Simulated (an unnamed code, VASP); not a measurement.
## Two plane-wave programs on AlAs

```xyz
2
Lattice="0.0000 2.8144 2.8144 2.8144 0.0000 2.8144 2.8144 2.8144 0.0000" Properties=species:S:1:pos:R:3 pbc="T T T"
Al    0.0000    0.0000    0.0000
As    1.4072    1.4072    1.4072
```

Alike in both runs: task single point; functional LDA; k mesh 8 × 8 × 8; occupations gaussian, width 0.02 eV; no spin polarisation.

|  | VASP | unnamed code |
| --- | --- | --- |
| version | VASP 6.6.1 | unnamed code |
| potentials or method | VASP PAW LDA potentials, release 64 (Al, As), cutoff 500 eV | scalar-relativistic, plane waves, PAW |
| valence electrons in the cell | 8 | 18 |

|  | VASP | unnamed code | unnamed code less VASP |
| --- | --- | --- | --- |
| gap on the k mesh at the Fermi level (eV) | 1.31 | 1.32 | +0.014 |
| least direct gap on the mesh (eV) | 2.02 | 1.98 | -0.034 |
| pressure (GPa) | 0.4 | 0.0 | -0.36 |

LDA's correlation is that of Perdew and Zunger in VASP and of Perdew and Wang (1992) in the unnamed code. VASP's potentials hold 8 valence electrons a cell and the unnamed code's 18, so a difference there can come from the potentials and not from the codes.

How long it took:

- unnamed code: 1.2 s of wall time on 4 threads of an AMD EPYC 7R13 (Zen 3), started by `dft run input.yaml --threads 4 --pin off --max-ram 10240MiB --backend cpu --events-out ev --progress --plain --runs-dir out`.

Each run was timed once on a host shared with other jobs, which can slow it. A time includes anything else that the run computed. The unnamed code was a development build. These times show the scale of the cost.
